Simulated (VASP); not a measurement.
A run of VASP 6.6.1 is set up as follows.

INCAR

```
SYSTEM = ZnCu
  ALGO = Normal
  EDIFF = 1E-6
  EDIFFG = -0.005
  ENCUT = 600
  GGA = PS
  IBRION = 2
  ISIF = 3
  ISMEAR = 0
  LASPH = .TRUE.
  LCHARG = .FALSE.
  LREAL = .FALSE.
  LWAVE = .FALSE.
  NELM = 100
  NSW = 70
  PREC = Accurate
  SIGMA = 0.1
```

The input KPOINTS:

```
k-points
0
G
  14 14 14
  0 0 0
```

The input POSCAR:

```
ZnCu
1.0
    2.9631826002      0.0000000000      0.0000000000
    0.0000000000      2.9631826002      0.0000000000
    0.0000000000      0.0000000000      2.9631826002
Zn Cu
1 1
Direct
    0.5000000000      0.5000000000      0.5000000000
    0.0000000000      0.0000000000      0.0000000000
```

Potentials or basis: VASP PAW PBE potentials, release 64 (Zn, Cu).

The run is started by

```sh
$ cat potpaw_PBE.64/Zn/POTCAR potpaw_PBE.64/Cu/POTCAR > POTCAR
$ mpirun -np 1 vasp_std > vasp.out
```

Problem. Predict the space group after relaxing (to 0.1 Å).

Solution. Pm-3m (No. 221).

Problem. What does it give for the band gap on the k mesh?

Solution. Zero (an odd number of electrons rules out a gap without spin polarisation).

Final structure:
```cif
data_structure
_symmetry_space_group_name_H-M 'P 1'
_symmetry_Int_Tables_number 1
_cell_length_a 2.9140
_cell_length_b 2.9140
_cell_length_c 2.9140
_cell_angle_alpha 90.000
_cell_angle_beta 90.000
_cell_angle_gamma 90.000
_cell_volume 24.74
loop_
_atom_site_label
_atom_site_type_symbol
_atom_site_fract_x
_atom_site_fract_y
_atom_site_fract_z
_atom_site_occupancy
Zn1 Zn 0.50000 0.50000 0.50000 1
Cu1 Cu 0.00000 0.00000 0.00000 1
```

Run time: the PBEsol cell relaxation behind this (2 atoms in its input) needed 82 s of wall time on one MPI rank of Intel Xeon (Emerald Rapids). The host was shared, so the time is rough.
